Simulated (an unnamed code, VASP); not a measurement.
## CoO in VASP and in the unnamed code

File POSCAR:

```
CoO
1.0
    4.2599872200      0.0000000000      0.0000000000
    0.0000000000      4.2599872200      0.0000000000
    0.0000000000      0.0000000000     14.1299576100
Co O
4 4
Direct
    0.0000000000      0.0000000000      0.4246280000
    0.5000000000      0.5000000000      0.4246280000
    0.5000000000      0.0000000000      0.5753720000
    0.0000000000      0.5000000000      0.5753720000
    0.5000000000      0.0000000000      0.4246280000
    0.0000000000      0.5000000000      0.4246280000
    0.0000000000      0.0000000000      0.5753720000
    0.5000000000      0.5000000000      0.5753720000
```

Contents of INCAR.step1:

```
SYSTEM = CoO
  PREC = Accurate
  ENCUT = 580
  ISMEAR = -1
  SIGMA = 0.1
  LREAL = .False.
  LASPH = .True.
  NELM = 200
  ISPIN = 2
  MAGMOM = 3 -3 3 -3 0 0 0 0
  LMAXMIX = 4
  NBANDS = 44
  GGA = PE
  ALGO = Normal
  EDIFF = 1E-5
  LWAVE = .True.
  LCHARG = .False.
  GGA_COMPAT = .False.
  NELMDL = -8
```

File INCAR.step2:

```
SYSTEM = CoO
  PREC = Accurate
  ENCUT = 580
  EDIFF = 1E-6
  ISMEAR = -1
  SIGMA = 0.1
  LREAL = .False.
  LASPH = .True.
  NELM = 200
  ALGO = Normal
  ISIF = 2
  LWAVE = .False.
  LCHARG = .False.
  ISPIN = 2
  MAGMOM = 3 -3 3 -3 0 0 0 0
  LORBIT = 11
  LMAXMIX = 4
  METAGGA = R2SCAN
  LMIXTAU = .True.
  NBANDS = 44
  ISTART = 1
  GGA_COMPAT = .False.
```

Contents of KPOINTS:

```
Automatic mesh
0
Gamma
  3 3 1
  0 0 0
```

Input for the unnamed code:

```yaml
crystal:
  lattice:
    - [4.25998722, 0.0, 0.0]
    - [0.0, 4.25998722, 0.0]
    - [0.0, 0.0, 14.12995761]
  atoms:
    - { symbol: Co, position: [0, 0, 0.424628], spin: 3 }
    - { symbol: O, position: [0.5, 0, 0.424628] }
    - { symbol: Co, position: [0.5, 0.5, 0.424628], spin: -3 }
    - { symbol: O, position: [0.0, 0.5, 0.424628] }
    - { symbol: Co, position: [0.5, 0, 0.575372], spin: 3 }
    - { symbol: O, position: [0.0, 0, 0.575372] }
    - { symbol: Co, position: [0.0, 0.5, 0.575372], spin: -3 }
    - { symbol: O, position: [0.5, 0.5, 0.575372] }
kpoints:
  mp_grid: { grid: [3, 3, 1], shift: [0, 0, 0] }
hamiltonian:
  xc: r2scan
  pseudopotentials: { kind: nc }
magnetization:
  spin_polarized: true
scf:
  occupations: { method: fermi_dirac, width: "0.1 eV" }
  mixing: { algorithm: broyden, negative_modes: turned }
```

Alike in both runs: task single point; functional r2SCAN; k mesh 3 × 3 × 1; collinear spin.

|  | VASP | unnamed code |
| --- | --- | --- |
| version | VASP 6.6.1 | unnamed-code development build ahead of 0.2.0 |
| potentials or method | VASP PAW PBE potentials, release 64 (Co, O), cutoff 580 eV | plane waves, scalar-relativistic |
| occupations | fermi-dirac, width 0.1 eV | fermi-dirac |

The unnamed code gave:

| Item | Value |
| --- | --- |
| net moment per atom (μB) | 0.00 |
| size of the moment on the site where the two differ most (μB) | 2.55 |

**Question.** What did VASP give for the same quantities?

**Answer.** net moment per atom (μB): 0.00; size of the moment on the site where the two differ most (μB): 2.67.

VASP's potentials were made for PBE, not for r2SCAN. Site moments also hang on the region over which each program counts them. The unnamed code's warnings: negative modes turned, stability check not made.

The k mesh is coarse, so the values compare programs but aren't converged.
